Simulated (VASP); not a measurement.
# Sc: single point with PBE

Sc:

```
Sc
1.0
     0.00000    2.33224    2.33224
     2.33224    0.00000    2.33224
     2.33224    2.33224    0.00000
Sc
1
Direct
  0.00000 0.00000 0.00000
```

This cell differs from its parent crystal: volume scaled by 1.03.

```json
{
  "Program": "VASP 6.6.1",
  "Task": "single point",
  "Functional": "PBE",
  "Potentials or basis": "VASP PAW PBE potentials, release 64 (Sc_sv)",
  "Cutoff": "520 eV",
  "k mesh": "13 × 13 × 13",
  "Occupations": "fermi-dirac, width 0.03 eV",
  "Spin": "no spin polarisation"
}
```

| Item | Value |
| --- | --- |
| Pressure | -1.4 GPa |

Levels at points of the mesh, in eV from the Fermi level:
```csv
k point,band 2,band 3,band 4,band 5,band 6,band 7,band 8,band 9
"(0.00, 0.00, 0.00)",-27.95,-27.95,-27.95,-5.13,1.54,1.54,1.54,2.86
```

Wall time 19 s on 1 thread of Intel(R) Xeon(R) 6975P-C (Granite Rapids), on a shared host, peak memory 0.16 GiB.
